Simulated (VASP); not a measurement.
## Mg7Te8 (a cell with a defect): single point with PBEsol

System: Mg7Te8 (a cell with a defect).

```
Mg Te
1.0
     0.00000    5.90586   -5.90586
     5.90586    5.90586    0.00000
     5.90586    0.00000   -5.90586
Mg Te
7 8
Direct
  0.00000 0.00000 0.00000
  0.50000 0.00000 0.00000
  0.50000 0.50000 0.00000
  0.00000 0.00000 0.50000
  0.00000 0.50000 0.50000
  0.50000 0.00000 0.50000
  0.50000 0.50000 0.50000
  0.25000 0.75000 0.25000
  0.24868 0.25132 0.24868
  0.75132 0.74868 0.24868
  0.75132 0.25132 0.24868
  0.24868 0.74868 0.75132
  0.24868 0.25132 0.75132
  0.75132 0.74868 0.75132
  0.75000 0.25000 0.75000
```

This cell differs from its parent crystal: atoms taken out, then relaxed in part.

| Property | Result |
| --- | --- |
| Program | VASP 6.6.1 |
| Task | single point |
| Functional | PBEsol |
| Potentials or basis | VASP PAW PBE potentials, release 64 (Mg, Te) |
| Cutoff | 520 eV |
| k mesh | 4 × 4 × 4 |
| Occupations | gaussian, width 0.05 eV |
| Spin | no spin polarisation |

```json
{"Pressure": "-1.2 GPa", "Band gap on the k mesh": "zero (bands 31 and 32 overlap by 0.47 eV)"}
```

Levels at points of the mesh, in eV from the Fermi level:
| k point | band 28 | band 29 | band 30 | band 31 | band 32 | band 33 | band 34 | band 35 |
| --- | --- | --- | --- | --- | --- | --- | --- | --- |
| (0.00, 0.00, 0.00) | 0.08 | 0.08 | 0.24 | 0.24 | 0.24 | 0.52 | 0.52 | 1.59 |
| (0.50, 0.00, 0.00) | -0.93 | -0.05 | -0.05 | 0.00 | 0.00 | 2.22 | 2.22 | 2.30 |
| (0.50, 0.50, 0.00) | -0.70 | -0.51 | -0.49 | -0.49 | 0.00 | 2.90 | 2.92 | 3.39 |

Run time: 4.3 min on 1 thread of Intel(R) Xeon(R) Platinum 8259CL CPU @ 2.50GHz (Skylake/Cascade Lake) (shared host), peak memory 0.62 GiB.

Caveat: the cell differs from its parent crystal (atoms taken out, then relaxed in part); the PAW data sets were made with another functional, which shifts forces and pressure a little; spin-orbit coupling is left out, which moves the levels of the heavy elements.
